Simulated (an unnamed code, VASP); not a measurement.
# InP: VASP beside the unnamed code

```
CELL_PARAMETERS angstrom
4.21398 0.00000 0.00000
0.00000 5.95947 0.00000
0.00000 0.00000 22.32100
ATOMIC_POSITIONS crystal
In 0.00000 0.87500 0.35841
In 0.50000 0.37500 0.45280
In 0.00000 0.87500 0.54720
In 0.50000 0.37500 0.64159
P 0.50000 0.62500 0.35841
P 0.00000 0.12500 0.45280
P 0.50000 0.62500 0.54720
P 0.00000 0.12500 0.64159
```

Alike in both runs: task relaxation of the atoms; functional PBE; k mesh 6 × 5 × 1; occupations fermi-dirac, width 0.02 eV; no spin polarisation.

|  | VASP | unnamed code |
| --- | --- | --- |
| version | VASP 6.6.1 | unnamed code |
| potentials or method | VASP PAW PBE potentials, release 64 (In_d, P) | PAW with the unnamed code's default frozen-core files, scalar-relativistic |
| plane-wave cutoff (eV) | 520 | 420 |
| valence electrons in the cell | 72 | 72 |

```csv
,VASP,unnamed code,unnamed code less VASP
"gap on the k mesh at the Fermi level, each at its own relaxed structure (eV)",1.22,1.22,-0.005
```

The unnamed code's warnings: stress scf threshold loose, xc potential rough in thin density.

Time and hardware:

|  | VASP | unnamed code |
| --- | --- | --- |
| wall time | not given | 70 s |
| run on | 4 cores (one MPI rank each) | 3 threads |
| processor | Intel Xeon Platinum 8175M (Skylake/Cascade Lake) | Arm Neoverse V2 |
| launch command | `mpirun -np 4 vasp_std > vasp.out` | `dft run input.yaml --threads 3 --pin off --max-ram 8192MiB --backend cpu --events-out ev --progress --plain --runs-dir out` |

Each time is that of a single run on a shared host, so it is rough. The unnamed code's time covers its whole relaxation, of 6 steps. The unnamed code was a development build.
